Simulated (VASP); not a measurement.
# MnF2 (P4_2/mnm) in VASP: a series of runs

Runs on MnF2. Level: LDA+U. Tasks: single point.

Program: VASP 6.6.1. These are calculated values, not measurements. Logs are shortened: lines on timing, memory, paths and dates and some standing lists are left out, and cuts for length are marked.

## 1. The cell of the first run

The structure is tetragonal, space group P4_2/mnm (No. 136). Conventional cell: a = 4.873 Å, b = 4.873 Å, c = 3.310 Å, α = 90.00°, β = 90.00°, γ = 90.00°. Within 2.8 Å of Mn (site symmetry mmm) lie 6 F at 2.10 to 2.13 Å. F (site symmetry m2m) has 3 Mn at 2.10 to 2.13 Å and 1 F at 2.69 Å within 2.8 Å.

## 2. Single point, LDA+U, collinear spin, zero start

Input file INCAR:

```
ALGO = Normal
EDIFF = 1E-7
ENCUT = 520
GGA = CA
ISIF = 2
ISMEAR = 0
ISPIN = 2
LASPH = True
LCHARG = False
LDAU = True
LDAUJ = 0 0
LDAUL = 2 -1
LDAUPRINT = 1
LDAUTYPE = 2
LDAUU = 4 0
LMAXMIX = 4
LORBIT = 11
LREAL = False
LWAVE = False
MAGMOM = 0 0 0 0 0 0
NBANDS = 40
NELM = 150
NUPDOWN = 0.0
PREC = Accurate
SIGMA = 0.05
```

Input file KPOINTS:

```
k-points
0
Gamma
  4 4 6
```

Input file POSCAR:

```
MnF2
1.0
    4.8733996600      0.0000000000      0.0000000000
    0.0000000000      4.8733996600      0.0000000000
    0.0000000000      0.0000000000      3.3098997700
Mn F
2 4
Direct
    0.0000000000      0.0000000000      0.0000000000
    0.5000000000      0.5000000000      0.5000000000
    0.3050000000      0.3050000000      0.0000000000
    0.1950000000      0.8050000000      0.5000000000
    0.6950000000      0.6950000000      0.0000000000
    0.8050000000      0.1950000000      0.5000000000
```

Potentials or basis: VASP PAW LDA potentials, release 64 (Mn_pv, F).

Launch:

```console
> cat potpaw_LDA.64/Mn_pv/POTCAR potpaw_LDA.64/F/POTCAR > POTCAR
> mpirun -np 1 vasp_std > vasp.out
```

OUTCAR:

```text
EDIFF = 1E-7
   ENCUT = 520
   GGA = CA
   ISIF = 2
   ISMEAR = 0
   ISPIN = 2
   LASPH = True
   LORBIT = 11
   LREAL = False
   NELM = 150
   NUPDOWN = 0.0
   PREC = Accurate

 ion  position               nearest neighbor table
   1  0.000  0.000  0.000-   3 2.10   5 2.10   4 2.13   6 2.13   4 2.13   6 2.13
   2  0.500  0.500  0.500-   4 2.10   6 2.10   5 2.13   3 2.13   3 2.13   5 2.13
   3  0.305  0.305  0.000-   1 2.10   2 2.13   2 2.13
   4  0.195  0.805  0.500-   2 2.10   1 2.13   1 2.13
   5  0.695  0.695  0.000-   1 2.10   2 2.13   2 2.13
   6  0.805  0.195  0.500-   2 2.10   1 2.13   1 2.13

  LATTYP: Found a simple tetragonal cell.
 ALAT       =     4.8733996600
 C/A-ratio  =     0.6791767556

  Lattice vectors:

 A1 = (   4.8733996600,   0.0000000000,   0.0000000000)
 A2 = (   0.0000000000,   4.8733996600,   0.0000000000)
 A3 = (   0.0000000000,   0.0000000000,   3.3098997700)

Analysis of symmetry for initial positions (statically):
=====================================================================
 Subroutine PRICEL returns:
 Original cell was already a primitive cell.

 Routine SETGRP: Setting up the symmetry group for a
 simple tetragonal supercell.

 Subroutine GETGRP returns: Found 16 space group operations
 (whereof  8 operations were pure point group operations)
 out of a pool of 16 trial point group operations.

The static configuration has the point symmetry D_2h.
 The point group associated with its full space group is D_4h.

Analysis of symmetry for dynamics (positions and initial velocities):
=====================================================================
 Subroutine PRICEL returns:
 Original cell was already a primitive cell.

 Routine SETGRP: Setting up the symmetry group for a
 simple tetragonal supercell.

 Subroutine GETGRP returns: Found 16 space group operations
 (whereof  8 operations were pure point group operations)
 out of a pool of 16 trial point group operations.

The dynamic configuration has the point symmetry D_2h.
 The point group associated with its full space group is D_4h.

Analysis of structural, dynamic, and magnetic symmetry:
=====================================================================
 Subroutine PRICEL returns:
 Original cell was already a primitive cell.

 Routine SETGRP: Setting up the symmetry group for a
[... 222 lines left out ...]
  o =  0.9305  v =  0.0000 -0.7071 -0.0000  0.7071  0.0000  0.0000  0.0000  0.0000  0.0000  0.0000      0.0000  0.0000  0.0000  0.0000  0.0000  0.0000  0.0000  0.0000  0.0000  0.0000

 number of electron      54.0000035 magnetization       0.0000000

 Free energy of the ion-electron system (eV)
  ---------------------------------------------------
  ext. energy  EPLUGINS =         0.00000000
  ---------------------------------------------------
  free energy    TOTEN  =       -31.38818846 eV

  energy without entropy =      -31.37763184  energy(sigma->0) =      -31.38291015

 E-fermi :   2.4299     XC(G=0): -10.5495

 val. band max:        2.4220665437   @ k =   0.5000   0.0000   0.3333
 cond. band min:       2.4996065724   @ k =   0.2500   0.2500   0.3333
 fundamental gap:      0.0775400287
 Fermi energy:         2.4298974279

 spin component 1

 k-point     1 :       0.0000    0.0000    0.0000
  band No.  band energies     occupation
      1     -45.1660      1.00000
      2     -45.1660      1.00000
      3     -44.8693      1.00000
      4     -44.8693      1.00000
      5     -44.6850      1.00000
      6     -44.6827      1.00000
[... 997 lines left out ...]
     38      11.5352      0.00000
     39      11.7871      0.00000
 Fermi energy:         2.4298933811

 spin component 2

 k-point     1 :       0.0000    0.0000    0.0000
  band No.  band energies     occupation
      1     -45.1660      1.00000
      2     -45.1660      1.00000
      3     -44.8693      1.00000
      4     -44.8693      1.00000
      5     -44.6850      1.00000
      6     -44.6827      1.00000
[... 997 lines left out ...]
     38      11.5352      0.00000
     39      11.7871      0.00000
 [bands above 39 left out]

------------------------ aborting loop because EDIFF is reached ----------------------------------------

  FORCE on cell =-STRESS in cart. coord.  units (eV):
  Direction    XX          YY          ZZ          XY          YZ          ZX
  --------------------------------------------------------------------------------------
  -------------------------------------------------------------------------------------
  Total       -9.8482265     -9.8482265    -12.0464021      0.0000000      0.0000000      0.0000000
  in kB     -200.7195674   -200.7195674   -245.5212218      0.0000000      0.0000000      0.0000000
  external PRESSURE =    -215.6534522 kB  Pullay stress =       0.0000000 kB

 VOLUME and BASIS-vectors are now :
 -----------------------------------------------------------------------------
  energy-cutoff  :      520.00
  volume of cell :       78.61
      direct lattice vectors                 reciprocal lattice vectors
     4.873399660  0.000000000  0.000000000     0.205195566  0.000000000  0.000000000
     0.000000000  4.873399660  0.000000000     0.000000000  0.205195566  0.000000000
     0.000000000  0.000000000  3.309899770     0.000000000  0.000000000  0.302123952

 POSITION                                       TOTAL-FORCE (eV/Angst)
 -----------------------------------------------------------------------------------
      0.00000      0.00000      0.00000         0.000000      0.000000      0.000000
      2.43670      2.43670      1.65495         0.000000      0.000000      0.000000
      1.48639      1.48639      0.00000         0.114149      0.114149      0.000000
      0.95031      3.92309      1.65495        -0.114149      0.114149      0.000000
      3.38701      3.38701      0.00000        -0.114149     -0.114149     -0.000000
      3.92309      0.95031      1.65495         0.114149     -0.114149     -0.000000
 -----------------------------------------------------------------------------------
    total drift:                                0.000000      0.000000      0.000000

  FREE ENERGIE OF THE ION-ELECTRON SYSTEM (eV)
  ---------------------------------------------------
  free  energy   TOTEN  =       -31.3881884583 eV

  energy  without entropy=      -31.3776318356  energy(sigma->0) =      -31.38291015

 total charge

# of ion       s       p       d       tot
------------------------------------------
    1        0.162   6.138   5.024  11.324
    2        0.162   6.138   5.024  11.324
    3        1.719   4.315   0.000   6.034
    4        1.719   4.315   0.000   6.034
    5        1.719   4.315   0.000   6.034
    6        1.719   4.315   0.000   6.034
--------------------------------------------------
tot          7.200  29.536  10.048  46.784

 magnetization (x)

# of ion       s       p       d       tot
------------------------------------------
    1       -0.000  -0.000   0.000   0.000
    2       -0.000  -0.000   0.000   0.000
    3       -0.000  -0.000   0.000  -0.000
    4       -0.000  -0.000   0.000  -0.000
    5       -0.000  -0.000   0.000  -0.000
    6       -0.000  -0.000   0.000  -0.000
--------------------------------------------------
tot         -0.000  -0.000   0.000  -0.000
```

Run time: 89 s. Hardware: 1 thread of Intel Xeon 8481C, shared host; peak memory 0.24 GiB.

Results:

- Free energy: -31.3882 eV
- Pressure: -21.6 GPa
- Largest force: 0.161 eV/Å
- Net moment: 0.00 μB per cell
- Valence electrons inside the program's atomic spheres: Mn 11.32; F 6.03

Forces in eV/Å, atoms in the order of the input:
```
Mn   0.000  0.000  0.000
Mn   0.000  0.000  0.000
F    0.114  0.114  0.000
F   -0.114  0.114  0.000
F   -0.114 -0.114  0.000
F    0.114 -0.114  0.000
```

Eigenvalues of the final occupation matrices:
| site | spin | trace | eigenvalues |
| --- | --- | --- | --- |
| site 1 d | 1 | 2.52 | 0.08 0.09 0.49 0.93 0.93 |
| site 1 d | 2 | 2.52 | 0.08 0.09 0.49 0.93 0.93 |
| site 2 d | 1 | 2.52 | 0.08 0.09 0.49 0.93 0.93 |
| site 2 d | 2 | 2.52 | 0.08 0.09 0.49 0.93 0.93 |

Caveat: the cell stands under tension; the total moment is fixed, so each spin has its own Fermi level.

## 3. Single point, LDA+U, collinear spin, ferromagnetic start

Input file INCAR:

```
SYSTEM = MnF2
PREC = Accurate
ENCUT = 520
EDIFF = 1E-6
ISMEAR = 0
SIGMA = 0.05
LREAL = .FALSE.
LASPH = .TRUE.
NELM = 150
ALGO = Normal
ISIF = 2
LWAVE = .FALSE.
LCHARG = .FALSE.
ISPIN = 2
MAGMOM = 3.62 3.62 -0.02 -0.02 -0.02 -0.02
LORBIT = 11
NUPDOWN = 7.5
LMAXMIX = 4
LDAU = .TRUE.
LDAUTYPE = 2
LDAUL = 2 -1
LDAUU = 4 0
LDAUJ = 0 0
LDAUPRINT = 1
GGA = CA
NBANDS = 40
```

Input file KPOINTS:

```
Automatic mesh
0
G
  4 4 6
  0 0 0
```

POSCAR is that of step 2.

Potentials or basis: VASP PAW LDA potentials, release 64 (Mn_pv, F).

Launch:

```console
> cat potpaw_LDA.64/Mn_pv/POTCAR potpaw_LDA.64/F/POTCAR > POTCAR
> mpirun -np 1 vasp_std > vasp.out
```

It took 99 s on 1 thread of Intel Xeon 8481C, shared host; peak memory 0.24 GiB.

Results (log left out):

| Quantity | Value |
| --- | --- |
| Free energy | -35.6454 eV |
| Pressure | -11.8 GPa |
| Largest force | 0.742 eV/Å |
| Net moment | 7.50 μB per cell |
| Site moments | Mn +3.62; F -0.00 μB |
| Valence electrons inside the program's atomic spheres | Mn 11.32; F 6.05 |

Forces on the atoms (eV/Å):
```
Mn   0.000  0.000  0.000
Mn   0.000  0.000  0.000
F   -0.525 -0.525  0.000
F    0.525 -0.525  0.000
F    0.525  0.525  0.000
F   -0.525  0.525  0.000
```

Stress tensor (GPa, compression positive):
```
-12.80   0.00   0.00
  0.00 -12.80   0.00
  0.00   0.00  -9.80
```

Eigenvalues of the final occupation matrices:
```tsv
site	spin	trace	eigenvalues
site 1 d	1	4.31	0.55 0.93 0.94 0.95 0.95
site 1 d	2	0.71	0.01 0.02 0.06 0.08 0.54
site 2 d	1	4.31	0.55 0.93 0.94 0.95 0.95
site 2 d	2	0.71	0.01 0.02 0.06 0.08 0.54
```

Caveat: the cell stands under tension; the total moment is fixed, so each spin has its own Fermi level and the state may be an excited one; the run started ferromagnetic, and an antiferromagnetic order may lie lower in energy. The state reached can hang on the start; a lower one may exist.

## 4. Single point, LDA+U, collinear spin, antiferromagnetic start

Input file INCAR:

```
SYSTEM = MnF2
PREC = Accurate ; ENCUT = 520
EDIFF = 1E-6 ; ISMEAR = 0
SIGMA = 0.05 ; LREAL = .False.
LASPH = .True. ; NELM = 150
ALGO = Normal ; ISIF = 2
LWAVE = .False. ; LCHARG = .False.
ISPIN = 2 ; MAGMOM = 4.2 -4.2 -0.02 0.02 -0.02 0.02
LORBIT = 11 ; LMAXMIX = 4
LDAU = .True. ; LDAUTYPE = 2
LDAUL = 2 -1 ; LDAUU = 4 0
LDAUJ = 0 0 ; LDAUPRINT = 1
NBANDS = 40
```

Input file KPOINTS:

```
Automatic mesh
0
Gamma
  4 4 6
  0 0 0
```

POSCAR is that of step 3.

Launch:

```console
> cat potpaw_LDA.64/Mn_pv/POTCAR potpaw_LDA.64/F/POTCAR > POTCAR
> mpirun -np 1 vasp_std > vasp.out
```

Run time: 73 s. Hardware: 1 thread of Intel Xeon 8481C, shared host; peak memory 0.23 GiB.

It converged, with:

* Free energy: -40.1100 eV
* Pressure: -4.9 GPa
* Largest force: 0.021 eV/Å
* Band gap on the k mesh: 3.15 eV (least direct gap 3.20 eV)
* Net moment: 0.00 μB per cell
* Site moments: Mn +4.64, -4.64; F -0.02, +0.02 (each value once) μB
* Valence electrons inside the program's atomic spheres: Mn 11.28; F 6.07

Forces in eV/Å, atoms in the order of the input:
```
Mn   0.000  0.000  0.000
Mn   0.000  0.000  0.000
F    0.015  0.015  0.000
F   -0.015  0.015  0.000
F   -0.015 -0.015  0.000
F    0.015 -0.015  0.000
```

Stress tensor (GPa, compression positive):
```
-4.48  0.00  0.00
 0.00 -4.48  0.00
 0.00  0.00 -5.62
```

Levels at points of the mesh, in eV from the valence-band top:
Spin up:
| k point | band 23 | band 24 | band 25 | band 26 | band 27 | band 28 | band 29 | band 30 | band 31 | band 32 |
| --- | --- | --- | --- | --- | --- | --- | --- | --- | --- | --- |
| (0.00, 0.00, 0.00) | -1.89 | -1.71 | -1.43 | -0.46 | -0.04 | 3.15 | 5.00 | 5.62 | 5.66 | 6.48 |
| (0.50, 0.00, 0.00) | -1.82 | -1.65 | -1.37 | -0.14 | 0.00 | 4.93 | 5.31 | 5.59 | 5.61 | 5.71 |
| (0.50, 0.50, 0.00) | -1.88 | -1.70 | -1.22 | -0.73 | -0.05 | 5.00 | 5.43 | 5.63 | 5.65 | 6.56 |
| (0.00, 0.00, 0.50) | -1.82 | -1.55 | -1.18 | -0.70 | -0.44 | 5.34 | 5.35 | 5.43 | 6.21 | 6.31 |
| (0.50, 0.00, 0.50) | -1.82 | -1.68 | -1.35 | -0.80 | -0.08 | 5.32 | 5.34 | 5.63 | 6.13 | 6.63 |
| (0.50, 0.50, 0.50) | -1.81 | -1.67 | -1.38 | -0.72 | -0.19 | 5.35 | 5.36 | 5.65 | 6.07 | 6.43 |
Spin down:
| k point | band 23 | band 24 | band 25 | band 26 | band 27 | band 28 | band 29 | band 30 | band 31 | band 32 |
| --- | --- | --- | --- | --- | --- | --- | --- | --- | --- | --- |
| (0.00, 0.00, 0.00) | -1.89 | -1.71 | -1.43 | -0.46 | -0.04 | 3.15 | 5.00 | 5.62 | 5.66 | 6.48 |
| (0.50, 0.00, 0.00) | -1.82 | -1.65 | -1.37 | -0.14 | 0.00 | 4.93 | 5.31 | 5.59 | 5.61 | 5.71 |
| (0.50, 0.50, 0.00) | -1.88 | -1.70 | -1.22 | -0.73 | -0.05 | 5.00 | 5.43 | 5.63 | 5.65 | 6.56 |
| (0.00, 0.00, 0.50) | -1.82 | -1.55 | -1.18 | -0.70 | -0.44 | 5.34 | 5.35 | 5.43 | 6.21 | 6.31 |
| (0.50, 0.00, 0.50) | -1.82 | -1.68 | -1.35 | -0.80 | -0.08 | 5.32 | 5.34 | 5.63 | 6.13 | 6.63 |
| (0.50, 0.50, 0.50) | -1.81 | -1.67 | -1.38 | -0.72 | -0.19 | 5.35 | 5.36 | 5.65 | 6.07 | 6.43 |

Eigenvalues of the final occupation matrices:
| site | spin | trace | eigenvalues |
| --- | --- | --- | --- |
| site 1 d | 1 | 4.80 | 0.94 0.95 0.95 0.98 0.98 |
| site 1 d | 2 | 0.18 | 0.01 0.02 0.02 0.06 0.07 |
| site 2 d | 1 | 0.18 | 0.01 0.02 0.02 0.06 0.07 |
| site 2 d | 2 | 4.80 | 0.94 0.95 0.95 0.98 0.98 |

Caveat: the cell stands under tension. The state reached can hang on the start; a lower one may exist.

## 5. The runs side by side

| spin | fixed moment (μB) | pressure (GPa) | moment (μB) | largest force (eV/Å) |
| --- | --- | --- | --- | --- |
| collinear, zero start | 0.0 | -21.6 | 0.00 | 0.16 |
| collinear, ferromagnetic start | 7.5 | -11.8 | 7.50 | 0.74 |
| collinear, antiferromagnetic start | - | -4.9 | 0.00 | 0.02 |

Alike in all rows: task single point; level LDA+U; potentials or basis VASP PAW LDA potentials, release 64 (Mn_pv, F); Mn d U = 4.0 eV; cell as given; k mesh 4 × 4 × 6; cutoff (eV) 520; smearing gaussian 0.05 eV.

Caveats: the cell stands under tension; the total moment is fixed, so each spin has its own Fermi level (at least some runs); the total moment is fixed, so each spin has its own Fermi level and the state may be an excited one (at least some runs); the run started ferromagnetic, and an antiferromagnetic order may lie lower in energy (at least some runs).

Absolute energies hang on the potentials; compare differences alone.
